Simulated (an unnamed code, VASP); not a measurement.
## Two plane-wave programs on Pt

INCAR

```
PREC = Accurate
ENCUT = 520
EDIFF = 1E-6
ISMEAR = -1
SIGMA = 0.1
LREAL = F
LASPH = T
NELM = 60
ALGO = Normal
ISIF = 2
LWAVE = F
LCHARG = F
NBANDS = 17
```

KPOINTS

```
Automatic mesh
0
Gamma
  14 14 10
```

Contents of POSCAR:

```
Pt
1.0
   -2.0641288152      2.4074327447      1.2961239740
    2.4074327447     -2.0641288152      1.2961239740
    2.5167924542      2.5167924542     -0.6673621984
Pt
2
Direct
    0.0162919124      0.9837080876      1.0000000000
    0.7337080876      0.2662919124      0.5000000000
```

Input for the unnamed code:

```yaml
crystal:
  lattice:
    - [-2.0641288152, 2.4074327447, 1.296123974]
    - [2.4074327447, -2.0641288152, 1.296123974]
    - [2.5167924542, 2.5167924542, -0.6673621984]
  atoms:
    - { symbol: Pt, position: [0.0162919124, 0.9837080876, 1.0] }
    - { symbol: Pt, position: [0.7337080876, 0.2662919124, 0.5] }
hamiltonian:
  xc: lda
  pseudopotentials:
    kind: paw
    paw:
      Pt: "pseudopotentials/Pt.paw"
basis:
  ecutwfc: 420
  fft_grid_basis: typed
kpoints:
  mp_grid: { grid: [14, 14, 10], shift: [0, 0, 0] }
magnetization:
  spin_polarized: false
scf:
  occupations: { method: fermi_dirac, width: 0.1 }
  lower_state_search: "off"
output:
  stress: true
```

Alike in both runs: task single point; functional LDA; k mesh 14 × 14 × 10; occupations fermi-dirac, width 0.1 eV; no spin polarisation.

|  | VASP | unnamed code |
| --- | --- | --- |
| version | VASP 6.6.1 | unnamed code |
| potentials or method | VASP PAW LDA potentials, release 64 (Pt), cutoff 520 eV | plane waves (420 eV) with PAW, scalar-relativistic |
| valence electrons in the cell | 20 | 36 |

The unnamed code gave:

* pressure (GPa): 12.4
* traceless stress, the component that is largest in VASP (GPa): 1.07

**Question.** Estimate VASP's values.

**Answer.** Pressure (GPa): 13.1; traceless stress, the component that is largest in VASP (GPa): 1.21.

LDA's correlation is that of Perdew and Zunger in VASP and of Perdew and Wang (1992) in the unnamed code. VASP's potentials hold 20 valence electrons a cell and the unnamed code's 36, so a difference there can come from the potentials and not from the codes.

Spin-orbit coupling is off throughout.

Run times:

- unnamed code: 4.5 s of wall time on 2 threads of an Intel Xeon 6975P-C (Granite Rapids).

Each time is that of a single run on a host shared with other jobs, which can slow it. A time includes anything else that the run computed. The unnamed code was a development build.
